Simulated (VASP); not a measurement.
# Sb (Pm-3m) in VASP: notebook

The runs below take Sb through single point, with PBEsol.

All numbers are computed with VASP 6.6.1; they aren't measurements. Logs are shortened: lines on timing, memory, paths and dates and some standing lists are left out, and cuts for length are marked.

### 1 The cell of the first run

It takes space group Pm-3m (No. 221, cubic). Conventional cell: a = 3.062 Å, b = 3.062 Å, c = 3.062 Å, α = 90.00°, β = 90.00°, γ = 90.00°. Within 4.0 Å of Sb (site symmetry m-3m) lie 6 Sb at 3.06 Å.

This isn't the form of Sb at room conditions, which is rhombohedral.

### 2 Single point, PBEsol

The input, INCAR:

```
SYSTEM = Sb
PREC     = Accurate       ! precision mode
ENCUT    = 500            ! plane-wave cutoff, eV
EDIFF    = 1E-6           ! SCF threshold, eV
ISMEAR   = -1             ! smearing method
SIGMA    = 0.05           ! smearing width, eV
LREAL    = .False.        ! projectors in reciprocal space
LASPH    = .True.         ! aspherical terms in the spheres
NELM     = 120            ! most SCF steps
ALGO     = Normal         ! electronic algorithm
ISIF     = 2              ! what is computed and relaxed
LWAVE    = .False.        ! write WAVECAR
LCHARG   = .False.        ! write CHGCAR
GGA      = PS             ! functional
NBANDS   = 8              ! bands
GGA_COMPAT= .False.
```

The input, KPOINTS:

```
Automatic mesh
0
Gamma
  14 14 14
  0 0 0
```

The input, POSCAR:

```
Sb
1.0
    3.0615687831      0.0000000000      0.0000000000
    0.0000000000      3.0615687831      0.0000000000
    0.0000000000      0.0000000000      3.0615687831
Sb
1
Direct
    0.0000000000      0.0000000000      0.0000000000
```

Potentials or basis: VASP PAW PBE potentials, release 64 (Sb).

Launch:

```bash
cat potpaw_PBE.64/Sb/POTCAR > POTCAR
mpirun -np 1 vasp_std > vasp.out
```

OUTCAR:

```text
SYSTEM = Sb
   PREC = Accurate
   ENCUT = 500
   EDIFF = 1E-6
   ISMEAR = -1
   LREAL = .False.
   LASPH = .True.
   NELM = 120
   ISIF = 2
   GGA = PS

 ion  position               nearest neighbor table
   1  0.000  0.000  0.000-

  LATTYP: Found a simple cubic cell.
 ALAT       =     3.0615687831

  Lattice vectors:

 A1 = (   3.0615687831,   0.0000000000,   0.0000000000)
 A2 = (   0.0000000000,   3.0615687831,   0.0000000000)
 A3 = (   0.0000000000,   0.0000000000,   3.0615687831)

Analysis of symmetry for initial positions (statically):
=====================================================================
 Subroutine PRICEL returns:
 Original cell was already a primitive cell.

 Routine SETGRP: Setting up the symmetry group for a
 simple cubic supercell.

 Subroutine GETGRP returns: Found 48 space group operations
 (whereof 48 operations were pure point group operations)
 out of a pool of 48 trial point group operations.

The static configuration has the point symmetry O_h .

Analysis of symmetry for dynamics (positions and initial velocities):
=====================================================================
 Subroutine PRICEL returns:
 Original cell was already a primitive cell.

 Routine SETGRP: Setting up the symmetry group for a
 simple cubic supercell.

 Subroutine GETGRP returns: Found 48 space group operations
 (whereof 48 operations were pure point group operations)
 out of a pool of 48 trial point group operations.

The dynamic configuration has the point symmetry O_h .

 Subroutine INISYM returns: Found 48 space group operations
 (whereof 48 operations are pure point group operations),
 and found     1 'primitive' translations

----------------------------------------------------------------------------------------

                                     Primitive cell

  volume of cell :      28.6967

  direct lattice vectors                    reciprocal lattice vectors
     3.061568783  0.000000000  0.000000000     0.326629931  0.000000000  0.000000000
     0.000000000  3.061568783  0.000000000     0.000000000  0.326629931  0.000000000
     0.000000000  0.000000000  3.061568783     0.000000000  0.000000000  0.326629931

  length of vectors
     3.061568783  3.061568783  3.061568783     0.326629931  0.326629931  0.326629931

  position of ions in fractional coordinates (direct lattice)
     0.000000000  0.000000000  0.000000000

  ion indices of the primitive-cell ions
   primitive index   ion index
                 1           1

----------------------------------------------------------------------------------------

 KPOINTS: Automatic mesh

Automatic generation of k-mesh.
 Grid dimensions read from file:
 generate k-points for:   14   14   14

 Generating k-lattice:

  Cartesian coordinates                     Fractional coordinates (reciprocal lattice)
     0.023330709  0.000000000  0.000000000     0.071428571  0.000000000  0.000000000
     0.000000000  0.023330709  0.000000000     0.000000000  0.071428571  0.000000000
     0.000000000  0.000000000  0.023330709     0.000000000  0.000000000  0.071428571

  Length of vectors
     0.023330709  0.023330709  0.023330709

  Shift w.r.t. Gamma in fractional coordinates (k-lattice)
     0.000000000  0.000000000  0.000000000

 Subroutine IBZKPT returns following result:
 ===========================================

 Found    120 irreducible k-points:

 Following reciprocal coordinates:
            Coordinates               Weight
  0.000000  0.000000  0.000000      1.000000
  0.071429  0.000000  0.000000      6.000000
  0.142857  0.000000  0.000000      6.000000
  0.214286  0.000000  0.000000      6.000000
  0.285714  0.000000  0.000000      6.000000
  0.357143  0.000000  0.000000      6.000000
[... 16 lines left out ...]
  0.285714  0.214286  0.000000     24.000000
  0.357143  0.214286  0.000000     24.000000
 [... further k-points ...]
   k-points           NKPTS =    120   k-points in BZ     NKDIM =    120   number of bands    NBANDS=      8
   number of dos      NEDOS =    301   number of ions     NIONS =      1
   total plane-waves  NPLWV =  13824
   dimension x,y,z NGX =    24 NGY =   24 NGZ =   24
   dimension x,y,z NGXF=    48 NGYF=   48 NGZF=   48
   ions per type =               1
   NGX,Y,Z   is equivalent  to a cutoff of  13.03, 13.03, 13.03 a.u.
   NGXF,Y,Z  is equivalent  to a cutoff of  26.06, 26.06, 26.06 a.u.
 SYSTEM =  Sb
   PREC   = accura    normal or accurate (medium, high low for compatibility)
   ISTART =      0    job   : 0-new  1-cont  2-samecut
   ICHARG =      2    charge: 1-file 2-atom 10-const
   ISPIN  =      1    spin polarized calculation?
   LNONCOLLINEAR =      F non collinear calculations
   LSORBIT =      F    spin-orbit coupling
   LASPH  =      T    aspherical Exc in radial PAW
   ENCUT  =  500.0 eV  36.75 Ry    6.06 a.u.   5.58  5.58  5.58*2*pi/ulx,y,z
   NELM   =    120;   NELMIN=  2; NELMDL= -5     # of ELM steps
   EDIFF  = 0.1E-05   stopping-criterion for ELM
   LREAL  =      F    real-space projection
   EDIFFG = 0.1E-04   stopping-criterion for IOM
   NSW    =      0    number of steps for IOM
   IBRION =     -1    ionic relax: 0-MD 1-quasi-New 2-CG
   NFREE  =      0    steps in history (QN), initial steepest desc. (CG)
   ISIF   =      2    stress and relaxation
   ISYM   =      2    0-nonsym 1-usesym 2-fastsym
   POTIM  = 0.5000    time-step for ionic-motion
   TEBEG  =    0.0;   TEEND  =   0.0 temperature during run
   PSTRESS=    0.0 pullay stress
   NELECT =       5.0000    total number of electrons
   NUPDOWN=      -1.0000    fix difference up-down
   EMIN   =  10.00;   EMAX   =-10.00  energy-range for DOS
   EFERMI =   0.00;   METHOD = LEGACY
   ISMEAR =    -1;   SIGMA  =   0.05  broadening in eV -4-tet -1-fermi 0-gaus
   EFERMI_NEDOS =   21; number of points for ismear=-14 and -15
   IALGO  =     38    algorithm
   IMIX   =      4    mixing-type and parameters
     AMIX     =   0.40;   BMIX     =  1.00
     AMIX_MAG =   1.60;   BMIX_MAG =  1.00
  volume/ion in A,a.u.               =      28.70       193.65
  Fermi-wavevector in a.u.,A,eV,Ry     =   0.914368  1.727904 11.375396  0.836068
  Thomas-Fermi vector in A             =   2.038986
   LORBIT       =      0    0 simple, 1 ext, 2 COOP (PROOUT), +10 PAW based schemes
   GGA     = PS    functional components
   LHFCALC =     F    Hartree Fock is set to
   AEXX    =    0.0000 exact exchange contribution
   IVDW    =     0    specifies the selected vdW correction
   LEPSILON=     F    determine dielectric tensor
   LRPA    =     F    only Hartree local field effects (RPA)
 non-spin polarized calculation
  energy-cutoff  :      500.00
  volume of cell :       28.70
 maximum number of plane-waves:       740
 NGX is ok and might be reduce to    24

 number of electron       4.9999999 magnetization

 Free energy of the ion-electron system (eV)
  ---------------------------------------------------
  ext. energy  EPLUGINS =         0.00000000
  ---------------------------------------------------
  free energy    TOTEN  =        -4.53839247 eV

  energy without entropy =       -4.53281112  energy(sigma->0) =       -4.53560180

 E-fermi :   7.4266     XC(G=0):  -9.9168

 val. band max:        7.4154130641   @ k =   0.2857   0.2143   0.0000
 cond. band min:       7.4701284104   @ k =   0.5000   0.2857   0.2143
 fundamental gap:      0.0547153462
 Fermi energy:         7.4266372326

 k-point     1 :       0.0000    0.0000    0.0000
  band No.  band energies     occupation
      1      -5.2222      2.00000
      2      10.8425      0.00000
      3      10.8425      0.00000
      4      10.8425      0.00000
      5      14.4737      0.00000
      6      14.4737      0.00000
      7      15.8593      0.00000
      8      25.4367      0.00000

 k-point     2 :       0.0714    0.0000    0.0000
  band No.  band energies     occupation
      1      -5.1450      2.00000
      2       9.8504      0.00000
      3      10.9196      0.00000
      4      10.9196      0.00000
      5      14.5337      0.00000
      6      15.0712      0.00000
      7      16.4156      0.00000
      8      24.7251      0.00000

 k-point     3 :       0.1429    0.0000    0.0000
  band No.  band energies     occupation
      1      -4.9155      2.00000
      2       8.0716      0.00001
      3      11.1453      0.00000
      4      11.1453      0.00000
      5      14.7131      0.00000
      6      15.5225      0.00000
      7      18.2162      0.00000
      8      23.5147      0.00000

 k-point     4 :       0.2143    0.0000    0.0000
  band No.  band energies     occupation
      1      -4.5406      2.00000
      2       6.2533      2.00000
      3      11.5016      0.00000
      4      11.5016      0.00000
      5      15.0089      0.00000
      6      15.8978      0.00000
      7      20.3763      0.00000
      8      22.2579      0.00000

 k-point     5 :       0.2857    0.0000    0.0000
  band No.  band energies     occupation
      1      -4.0381      2.00000
      2       4.5701      2.00000
      3      11.9522      0.00000
      4      11.9522      0.00000
      5      15.4131      0.00000
      6      16.3674      0.00000
      7      21.0717      0.00000
      8      21.0717      0.00000
[... 177 lines left out ...]
 k-point    22 :       0.2143    0.2143    0.0000
  band No.  band energies     occupation
      1      -3.8577      2.00000
      2       6.6984      2.00000
      3       7.1380      1.99380
      4      12.1662      0.00000
      5      15.9078      0.00000
      6      17.3844      0.00000
      7      20.4241      0.00000
      8      21.5351      0.00000

 k-point    23 :       0.2857    0.2143    0.0000
  band No.  band energies     occupation
      1      -3.3536      2.00000
      2       5.2066      2.00000
      3       7.4154      1.11177
      4      12.6210      0.00000
      5      15.6303      0.00000
      6      16.7051      0.00000
      7      21.0891      0.00000
      8      21.5588      0.00000

 k-point    24 :       0.3571    0.2143    0.0000
  band No.  band energies     occupation
      1      -2.7655      2.00000
      2       3.7624      2.00000
      3       7.9298      0.00009
      4      13.1053      0.00000
      5      14.5431      0.00000
      6      17.1301      0.00000
      7      20.5542      0.00000
      8      20.6889      0.00000

 [... further k-points ...]

------------------------ aborting loop because EDIFF is reached ----------------------------------------

  FORCE on cell =-STRESS in cart. coord.  units (eV):
  Direction    XX          YY          ZZ          XY          YZ          ZX
  --------------------------------------------------------------------------------------
  -------------------------------------------------------------------------------------
  Total        0.0219802      0.0219802      0.0219802      0.0000000      0.0000000     -0.0000000
  in kB        1.2271830      1.2271830      1.2271830      0.0000000      0.0000000     -0.0000000
  external PRESSURE =       1.2271830 kB  Pullay stress =       0.0000000 kB

 VOLUME and BASIS-vectors are now :
 -----------------------------------------------------------------------------
  energy-cutoff  :      500.00
  volume of cell :       28.70
      direct lattice vectors                 reciprocal lattice vectors
     3.061568783  0.000000000  0.000000000     0.326629931  0.000000000  0.000000000
     0.000000000  3.061568783  0.000000000     0.000000000  0.326629931  0.000000000
     0.000000000  0.000000000  3.061568783     0.000000000  0.000000000  0.326629931

 POSITION                                       TOTAL-FORCE (eV/Angst)
 -----------------------------------------------------------------------------------
      0.00000      0.00000      0.00000         0.000000      0.000000      0.000000
 -----------------------------------------------------------------------------------
    total drift:                               -0.000000      0.000000      0.000000

  FREE ENERGIE OF THE ION-ELECTRON SYSTEM (eV)
  ---------------------------------------------------
  free  energy   TOTEN  =        -4.5383924716 eV

  energy  without entropy=       -4.5328111203  energy(sigma->0) =       -4.53560180
```

Wall time 21 s (1 thread of Intel Xeon 8259CL, shared host); peak memory 0.15 GiB.

What came out:

```yaml
Free_energy: -4.5384 eV
Pressure: 0.1 GPa
Band_gap_on_the_k_mesh: zero (an odd number of electrons rules out a gap without spin polarisation)
```

Caveat: the PAW data sets were made with another functional, which shifts forces and pressure a little; spin-orbit coupling is left out, which moves the levels of the heavy elements; an odd number of electrons without spin polarisation forces a metal; a magnetic or distorted state may lie lower.

### 3 Single point, PBEsol (28.70 Å³/atom)

The input, INCAR:

```
ALGO     = Normal         # electronic algorithm
EDIFF    = 1E-6           # SCF threshold, eV
ENCUT    = 500            # plane-wave cutoff, eV
GGA      = PS             # functional
GGA_COMPAT= F            
ISIF     = 2              # what is computed and relaxed
ISMEAR   = -1             # smearing method
LASPH    = T              # aspherical terms in the spheres
LCHARG   = F              # write CHGCAR
LREAL    = F              # projectors in reciprocal space
LWAVE    = F              # write WAVECAR
NBANDS   = 8              # bands
NELM     = 120            # most SCF steps
PREC     = Accurate       # precision mode
SIGMA    = 0.05           # smearing width, eV
```

The input, KPOINTS:

```
k-points
0
Gamma
  14 14 14
```

POSCAR is that of step 2.

Potentials or basis: VASP PAW PBE potentials, release 64 (Sb).

Launch:

```bash
cat potpaw_PBE.64/Sb/POTCAR > POTCAR
mpirun -np 1 vasp_std > vasp.out
```

OUTCAR:

```text
EDIFF = 1E-6
   ENCUT = 500
   GGA = PS
   ISIF = 2
   ISMEAR = -1
   LASPH = T
   LREAL = F
   NELM = 120
   PREC = Accurate

 ion  position               nearest neighbor table
   1  0.000  0.000  0.000-

  LATTYP: Found a simple cubic cell.
 ALAT       =     3.0615687831

  Lattice vectors:

 A1 = (   3.0615687831,   0.0000000000,   0.0000000000)
 A2 = (   0.0000000000,   3.0615687831,   0.0000000000)
 A3 = (   0.0000000000,   0.0000000000,   3.0615687831)

Analysis of symmetry for initial positions (statically):
=====================================================================
 Subroutine PRICEL returns:
 Original cell was already a primitive cell.

 Routine SETGRP: Setting up the symmetry group for a
 simple cubic supercell.

 Subroutine GETGRP returns: Found 48 space group operations
 (whereof 48 operations were pure point group operations)
 out of a pool of 48 trial point group operations.

The static configuration has the point symmetry O_h .

Analysis of symmetry for dynamics (positions and initial velocities):
[... 160 lines left out ...]
 cond. band min:       7.4701284104   @ k =   0.5000   0.2857   0.2143
 fundamental gap:      0.0547153462
 Fermi energy:         7.4266372326

 k-point     1 :       0.0000    0.0000    0.0000
  band No.  band energies     occupation
      1      -5.2222      2.00000
      2      10.8425      0.00000
      3      10.8425      0.00000
      4      10.8425      0.00000
      5      14.4737      0.00000
      6      14.4737      0.00000
      7      15.8593      0.00000
      8      25.4367      0.00000
[... 243 lines left out ...]
 k-point    24 :       0.3571    0.2143    0.0000
  band No.  band energies     occupation
      1      -2.7655      2.00000
      2       3.7624      2.00000
      3       7.9298      0.00009
      4      13.1053      0.00000
      5      14.5431      0.00000
      6      17.1301      0.00000
      7      20.5542      0.00000
      8      20.6889      0.00000

 [... further k-points ...]

------------------------ aborting loop because EDIFF is reached ----------------------------------------

  FORCE on cell =-STRESS in cart. coord.  units (eV):
  Direction    XX          YY          ZZ          XY          YZ          ZX
  --------------------------------------------------------------------------------------
  -------------------------------------------------------------------------------------
  Total        0.0219802      0.0219802      0.0219802      0.0000000      0.0000000     -0.0000000
  in kB        1.2271830      1.2271830      1.2271830      0.0000000      0.0000000     -0.0000000
  external PRESSURE =       1.2271830 kB  Pullay stress =       0.0000000 kB

 VOLUME and BASIS-vectors are now :
 -----------------------------------------------------------------------------
  energy-cutoff  :      500.00
  volume of cell :       28.70
      direct lattice vectors                 reciprocal lattice vectors
     3.061568783  0.000000000  0.000000000     0.326629931  0.000000000  0.000000000
     0.000000000  3.061568783  0.000000000     0.000000000  0.326629931  0.000000000
     0.000000000  0.000000000  3.061568783     0.000000000  0.000000000  0.326629931

 POSITION                                       TOTAL-FORCE (eV/Angst)
 -----------------------------------------------------------------------------------
      0.00000      0.00000      0.00000         0.000000      0.000000      0.000000
 -----------------------------------------------------------------------------------
    total drift:                               -0.000000      0.000000      0.000000

  FREE ENERGIE OF THE ION-ELECTRON SYSTEM (eV)
  ---------------------------------------------------
  free  energy   TOTEN  =        -4.5383924716 eV

  energy  without entropy=       -4.5328111203  energy(sigma->0) =       -4.53560180
```

stdout:

```text
POSCAR found type information on POSCAR Sb
 POSCAR found :  1 types and       1 ions
 scaLAPACK will be used
 -----------------------------------------------------------------------------
|                                                                             |
|                                                                             |
|     You enforced a specific xc type in the INCAR file but a different       |
|     I HOPE YOU KNOW WHAT YOU ARE DOING!                                     |
|                                                                             |
 -----------------------------------------------------------------------------

 LDA part: xc-table for (Slater+PW92), standard interpolation
 POSCAR, INCAR and KPOINTS ok, starting setup
 FFT: planning ... GRIDC
 FFT: planning ... GRID_SOFT
 FFT: planning ... GRID
 WAVECAR not read
 entering main loop
```

Wall time 22 s (1 thread of Intel Xeon 8259CL, shared host); peak memory 0.15 GiB.

What came out:

* Free energy: -4.5384 eV
* Pressure: 0.1 GPa
* Band gap on the k mesh: zero (an odd number of electrons rules out a gap without spin polarisation)

Caveat: the PAW data sets were made with another functional, which shifts forces and pressure a little; spin-orbit coupling is left out, which moves the levels of the heavy elements; an odd number of electrons without spin polarisation forces a metal; a magnetic or distorted state may lie lower.

The gap in the log of VASP goes by the Fermi energy; the results here count the filled bands.